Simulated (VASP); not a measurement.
# Zn2Cl (P4/mmm) in VASP: relaxation of cell and atoms with PBE

Aim: the relaxation of cell and atoms of Zn2Cl with PBE.

All numbers are computed with VASP 6.6.1; they aren't measurements. Logs are shortened: lines on timing, memory, paths and dates and some standing lists are left out, and cuts for length are marked.

## (1) The cell of the first run

The structure is tetragonal, space group P4/mmm (No. 123). Conventional cell: a = 3.711 Å, b = 3.711 Å, c = 4.551 Å, α = 90.00°, β = 90.00°, γ = 90.00°. Zn (site symmetry 4/mmm) has 2 Cl at 2.28 Å and 4 Zn at 2.62 Å within 3.0 Å. Within 3.5 Å of Zn (site symmetry 4/mmm) lie 4 Zn at 2.62 Å and 8 Cl at 3.47 Å. Within 3.0 Å of Cl (site symmetry 4/mmm) lie 2 Zn at 2.28 Å.

The cell was generated, and may not be a known phase.

## (2) Relaxation of cell and atoms, PBE

The input, INCAR:

```
PREC = Accurate
ENCUT = 500
EDIFF = 1E-7
ISMEAR = 0
SIGMA = 0.2
LREAL = F
LASPH = T
NELM = 120
ALGO = Normal
ISIF = 3
LWAVE = F
LCHARG = F
GGA = PE
IBRION = 2
NSW = 36
EDIFFG = -0.08
GGA_COMPAT = F
NELMIN = 4
```

The input, KPOINTS:

```
Automatic mesh
0
Gamma
  5 5 4
```

The input, POSCAR:

```
Zn2Cl
1.0
    3.7109583700      0.0000000000      0.0000000000
    0.0000000000      3.7109583700      0.0000000000
    0.0000000000      0.0000000000      4.5506043100
Zn Cl
2 1
Direct
    0.5000000000      0.5000000000      0.0000000000
    0.0000000000      0.0000000000      0.0000000000
    0.5000000000      0.5000000000      0.5000000000
```

Potentials or basis: VASP PAW PBE potentials, release 64 (Zn, Cl).

Started as:

```sh
> cat potpaw_PBE.64/Zn/POTCAR potpaw_PBE.64/Cl/POTCAR > POTCAR
> mpirun -np 1 vasp_std > vasp.out
```

OUTCAR:

```text
PREC = Accurate
   ENCUT = 500
   EDIFF = 1E-7
   ISMEAR = 0
   LREAL = F
   LASPH = T
   NELM = 120
   ISIF = 3
   GGA = PE
   IBRION = 2
   NSW = 36
   EDIFFG = -0.08
   NELMIN = 4

 ion  position               nearest neighbor table
   1  0.500  0.500  0.000-   3 2.28   3 2.28   2 2.62   2 2.62   2 2.62   2 2.62
   2  0.000  0.000  0.000-   1 2.62   1 2.62   1 2.62   1 2.62
   3  0.500  0.500  0.500-   1 2.28   1 2.28

  LATTYP: Found a simple tetragonal cell.
 ALAT       =     3.7109583700
 C/A-ratio  =     1.2262612124

  Lattice vectors:

 A1 = (   3.7109583700,   0.0000000000,   0.0000000000)
 A2 = (   0.0000000000,   3.7109583700,   0.0000000000)
 A3 = (   0.0000000000,   0.0000000000,   4.5506043100)

Analysis of symmetry for initial positions (statically):
=====================================================================
 Subroutine PRICEL returns:
 Original cell was already a primitive cell.

 Routine SETGRP: Setting up the symmetry group for a
 simple tetragonal supercell.

 Subroutine GETGRP returns: Found 16 space group operations
 (whereof 16 operations were pure point group operations)
 out of a pool of 16 trial point group operations.

The static configuration has the point symmetry D_4h.

Analysis of symmetry for dynamics (positions and initial velocities):
=====================================================================
 Subroutine PRICEL returns:
 Original cell was already a primitive cell.

 Routine SETGRP: Setting up the symmetry group for a
 simple tetragonal supercell.

 Subroutine GETGRP returns: Found 16 space group operations
 (whereof 16 operations were pure point group operations)
 out of a pool of 16 trial point group operations.

The dynamic configuration has the point symmetry D_4h.

 Subroutine INISYM returns: Found 16 space group operations
 (whereof 16 operations are pure point group operations),
 and found     1 'primitive' translations

----------------------------------------------------------------------------------------

                                     Primitive cell

  volume of cell :      62.6673

  direct lattice vectors                    reciprocal lattice vectors
     3.710958370  0.000000000  0.000000000     0.269472169  0.000000000  0.000000000
     0.000000000  3.710958370  0.000000000     0.000000000  0.269472169  0.000000000
     0.000000000  0.000000000  4.550604310     0.000000000  0.000000000  0.219751033

  length of vectors
     3.710958370  3.710958370  4.550604310     0.269472169  0.269472169  0.219751033

  position of ions in fractional coordinates (direct lattice)
     0.500000000  0.500000000  0.000000000
     0.000000000  0.000000000  0.000000000
     0.500000000  0.500000000  0.500000000

  ion indices of the primitive-cell ions
   primitive index   ion index
                 1           1
                 2           2
                 3           3

----------------------------------------------------------------------------------------

 KPOINTS: Automatic mesh

Automatic generation of k-mesh.
 Grid dimensions read from file:
 generate k-points for:    5    5    4

 Generating k-lattice:

  Cartesian coordinates                     Fractional coordinates (reciprocal lattice)
     0.053894434  0.000000000  0.000000000     0.200000000  0.000000000  0.000000000
     0.000000000  0.053894434  0.000000000     0.000000000  0.200000000  0.000000000
     0.000000000  0.000000000  0.054937758     0.000000000  0.000000000  0.250000000

  Length of vectors
     0.053894434  0.053894434  0.054937758

  Shift w.r.t. Gamma in fractional coordinates (k-lattice)
     0.000000000  0.000000000  0.000000000

 Subroutine IBZKPT returns following result:
 ===========================================

 Found     18 irreducible k-points:

 Following reciprocal coordinates:
            Coordinates               Weight
  0.000000  0.000000  0.000000      1.000000
  0.200000  0.000000  0.000000      4.000000
  0.400000  0.000000  0.000000      4.000000
  0.200000  0.200000  0.000000      4.000000
  0.400000  0.200000  0.000000      8.000000
  0.400000  0.400000  0.000000      4.000000
[... 10 lines left out ...]
  0.400000  0.200000  0.500000      8.000000
  0.400000  0.400000  0.500000      4.000000
   k-points           NKPTS =     18   k-points in BZ     NKDIM =     18   number of bands    NBANDS=     19
   number of dos      NEDOS =    301   number of ions     NIONS =      3
   total plane-waves  NPLWV =  28224
   dimension x,y,z NGX =    28 NGY =   28 NGZ =   36
   dimension x,y,z NGXF=    56 NGYF=   56 NGZF=   72
   ions per type =               2   1
   NGX,Y,Z   is equivalent  to a cutoff of  12.54, 12.54, 13.15 a.u.
   NGXF,Y,Z  is equivalent  to a cutoff of  25.09, 25.09, 26.30 a.u.
 SYSTEM =  unknown system
   PREC   = accura    normal or accurate (medium, high low for compatibility)
   ISTART =      0    job   : 0-new  1-cont  2-samecut
   ICHARG =      2    charge: 1-file 2-atom 10-const
   ISPIN  =      1    spin polarized calculation?
   LNONCOLLINEAR =      F non collinear calculations
   LSORBIT =      F    spin-orbit coupling
   LASPH  =      T    aspherical Exc in radial PAW
   ENCUT  =  500.0 eV  36.75 Ry    6.06 a.u.   6.77  6.77  8.30*2*pi/ulx,y,z
   NELM   =    120;   NELMIN=  4; NELMDL= -5     # of ELM steps
   EDIFF  = 0.1E-06   stopping-criterion for ELM
   LREAL  =      F    real-space projection
   EDIFFG = -.8E-01   stopping-criterion for IOM
   NSW    =     36    number of steps for IOM
   IBRION =      2    ionic relax: 0-MD 1-quasi-New 2-CG
   NFREE  =      1    steps in history (QN), initial steepest desc. (CG)
   ISIF   =      3    stress and relaxation
   ISYM   =      2    0-nonsym 1-usesym 2-fastsym
   POTIM  = 0.5000    time-step for ionic-motion
   TEBEG  =    0.0;   TEEND  =   0.0 temperature during run
   PSTRESS=    0.0 pullay stress
   NELECT =      31.0000    total number of electrons
   NUPDOWN=      -1.0000    fix difference up-down
   EMIN   =  10.00;   EMAX   =-10.00  energy-range for DOS
   EFERMI =   0.00;   METHOD = LEGACY
   ISMEAR =     0;   SIGMA  =   0.20  broadening in eV -4-tet -1-fermi 0-gaus
   EFERMI_NEDOS =   21; number of points for ismear=-14 and -15
   IALGO  =     38    algorithm
   IMIX   =      4    mixing-type and parameters
     AMIX     =   0.40;   BMIX     =  1.00
     AMIX_MAG =   1.60;   BMIX_MAG =  1.00
  volume/ion in A,a.u.               =      20.89       140.97
  Fermi-wavevector in a.u.,A,eV,Ry     =   1.294737  2.446699 22.808053  1.676345
  Thomas-Fermi vector in A             =   2.426301
   LORBIT       =      0    0 simple, 1 ext, 2 COOP (PROOUT), +10 PAW based schemes
   GGA     = PE    functional components
   LHFCALC =     F    Hartree Fock is set to
   AEXX    =    0.0000 exact exchange contribution
   IVDW    =     0    specifies the selected vdW correction
   LEPSILON=     F    determine dielectric tensor
   LRPA    =     F    only Hartree local field effects (RPA)
 conjugate gradient relaxation of ions
 non-spin polarized calculation
 Gauss-broadening in eV      SIGMA  =   0.20
  energy-cutoff  :      500.00
  volume of cell :       62.67
 maximum number of plane-waves:      1609
 NGX is ok and might be reduce to    28

--------------------------------------- Ionic step        1  -------------------------------------------

 number of electron      31.0000037 magnetization

 Free energy of the ion-electron system (eV)
  ---------------------------------------------------
  ext. energy  EPLUGINS =         0.00000000
  ---------------------------------------------------
  free energy    TOTEN  =        -4.39449798 eV

  energy without entropy =       -4.38708224  energy(sigma->0) =       -4.39079011

------------------------ aborting loop because EDIFF is reached ----------------------------------------

  FORCE on cell =-STRESS in cart. coord.  units (eV):
  Direction    XX          YY          ZZ          XY          YZ          ZX
  --------------------------------------------------------------------------------------
  -------------------------------------------------------------------------------------
  Total        0.0307272      0.0307272      6.1907017      0.0000000      0.0000000     -0.0000000
  in kB        0.7855833      0.7855833    158.2738697      0.0000000      0.0000000     -0.0000000
  external PRESSURE =      53.2816788 kB  Pullay stress =       0.0000000 kB

 VOLUME and BASIS-vectors are now :
 -----------------------------------------------------------------------------
  energy-cutoff  :      500.00
  volume of cell :       62.67
      direct lattice vectors                 reciprocal lattice vectors
     3.710958370  0.000000000  0.000000000     0.269472169  0.000000000  0.000000000
     0.000000000  3.710958370  0.000000000     0.000000000  0.269472169  0.000000000
     0.000000000  0.000000000  4.550604310     0.000000000  0.000000000  0.219751033

 POSITION                                       TOTAL-FORCE (eV/Angst)
 -----------------------------------------------------------------------------------
      1.85548      1.85548      0.00000         0.000000      0.000000      0.000000
      0.00000      0.00000      0.00000         0.000000      0.000000      0.000000
      1.85548      1.85548      2.27530         0.000000      0.000000      0.000000
 -----------------------------------------------------------------------------------
    total drift:                                0.000000      0.000000     -0.000000

  FREE ENERGIE OF THE ION-ELECTRON SYSTEM (eV)
  ---------------------------------------------------
  free  energy   TOTEN  =        -4.3944979783 eV
[... 91 lines left out ...]
 VOLUME and BASIS-vectors are now :
 -----------------------------------------------------------------------------
  energy-cutoff  :      500.00
  volume of cell :       68.01
      direct lattice vectors                 reciprocal lattice vectors
     3.712511811  0.000000000 -0.000000000     0.269359412  0.000000000 -0.000000000
     0.000000000  3.712511811  0.000000000    -0.000000000  0.269359412 -0.000000000
     0.000000000  0.000000000  4.934395230     0.000000000 -0.000000000  0.202659080

 POSITION                                       TOTAL-FORCE (eV/Angst)
 -----------------------------------------------------------------------------------
      1.85626      1.85626      0.00000        -0.000000     -0.000000      0.000000
      0.00000      0.00000      0.00000         0.000000      0.000000      0.000000
      1.85626      1.85626      2.46720        -0.000000     -0.000000      0.000000
 -----------------------------------------------------------------------------------
    total drift:                                0.000000      0.000000     -0.000000

  FREE ENERGIE OF THE ION-ELECTRON SYSTEM (eV)
  ---------------------------------------------------
  free  energy   TOTEN  =        -4.6242333893 eV

  energy  without entropy=       -4.6138964767  energy(sigma->0) =       -4.61906493

--------------------------------------- Ionic step        5  -------------------------------------------

 number of electron      31.0000000 magnetization

 Free energy of the ion-electron system (eV)
  ---------------------------------------------------
  ext. energy  EPLUGINS =         0.00000000
  ---------------------------------------------------
  free energy    TOTEN  =        -4.62791077 eV

  energy without entropy =       -4.61769726  energy(sigma->0) =       -4.62280402

 E-fermi :   1.1775     XC(G=0):  -9.1862

 val. band max:        1.0944561286   @ k =   0.4000   0.4000   0.2500
 cond. band min:       1.4270085779   @ k =   0.4000   0.2000   0.5000
 fundamental gap:      0.3325524493
 Fermi energy:         1.1774857507

 k-point     1 :       0.0000    0.0000    0.0000
  band No.  band energies     occupation
      1     -14.0650      2.00000
      2      -6.5906      2.00000
      3      -6.5154      2.00000
      4      -6.4144      2.00000
      5      -5.9364      2.00000
      6      -5.9364      2.00000
[... 11 lines left out ...]
     18       5.3484      0.00000
     19       5.3929      0.00000

 k-point     2 :       0.2000    0.0000    0.0000
  band No.  band energies     occupation
      1     -14.0005      2.00000
      2      -6.4152      2.00000
      3      -6.3800      2.00000
      4      -6.3051      2.00000
      5      -5.9228      2.00000
      6      -5.8967      2.00000
[... 376 lines left out ...]
 VOLUME and BASIS-vectors are now :
 -----------------------------------------------------------------------------
  energy-cutoff  :      500.00
  volume of cell :       67.23
      direct lattice vectors                 reciprocal lattice vectors
     3.689752707 -0.000000000  0.000000000     0.271020873  0.000000000  0.000000000
    -0.000000000  3.689752707  0.000000000     0.000000000  0.271020873 -0.000000000
    -0.000000000  0.000000000  4.938561533    -0.000000000 -0.000000000  0.202488112

 POSITION                                       TOTAL-FORCE (eV/Angst)
 -----------------------------------------------------------------------------------
      1.84488      1.84488      0.00000         0.000000     -0.000000      0.000000
     -0.00000      0.00000      4.93856        -0.000000      0.000000      0.000000
      1.84488      1.84488      2.46928         0.000000     -0.000000      0.000000
 -----------------------------------------------------------------------------------
    total drift:                                0.000000      0.000000     -0.000000

  FREE ENERGIE OF THE ION-ELECTRON SYSTEM (eV)
  ---------------------------------------------------
  free  energy   TOTEN  =        -4.6279107729 eV

  energy  without entropy=       -4.6176972615  energy(sigma->0) =       -4.62280402

 reached required accuracy - stopping structural energy minimisation
```

Wall time 92 s (1 thread of Intel Xeon (Emerald Rapids), shared host); peak memory 0.18 GiB.

What came out:

- Free energy: -4.6279 eV
- Relaxed volume: 22.41 Å³/atom
- Relaxed cell: a = 3.690 Å, b = 3.690 Å, c = 4.939 Å, α = 90.00°, β = 90.00°, γ = 90.00°
- Space group after relaxing (to 0.1 Å): P4/mmm (No. 123)
- Energy gained by relaxing: 77.8 meV/atom
- Ionic steps: 5
- Pressure after relaxing: -0.4 GPa
- Band gap on the k mesh: zero (an odd number of electrons rules out a gap without spin polarisation)

Step by step:
```tsv
step	energy change (eV)	largest force (eV/Å)	pressure (GPa)	volume (Å³)
1	0.0000	0.0000	5.33	62.67
2	-0.2236	0.0000	-1.29	68.97
3	-0.2297	0.0000	-0.56	67.90
4	-0.2297	0.0000	-0.65	68.01
5	-0.2334	0.0000	-0.37	67.23
```

Final structure:
```yaml
crystal:
  lattice:
    - [3.68975, 0.00000, 0.00000]
    - [0.00000, 3.68975, 0.00000]
    - [0.00000, 0.00000, 4.93856]
  atoms:
    - { symbol: Zn, position: [0.50000, 0.50000, 0.00000] }
    - { symbol: Zn, position: [0.00000, 0.00000, 0.00000] }
    - { symbol: Cl, position: [0.50000, 0.50000, 0.50000] }
```

The gap in the log of VASP goes by the Fermi energy; the results here count the filled bands.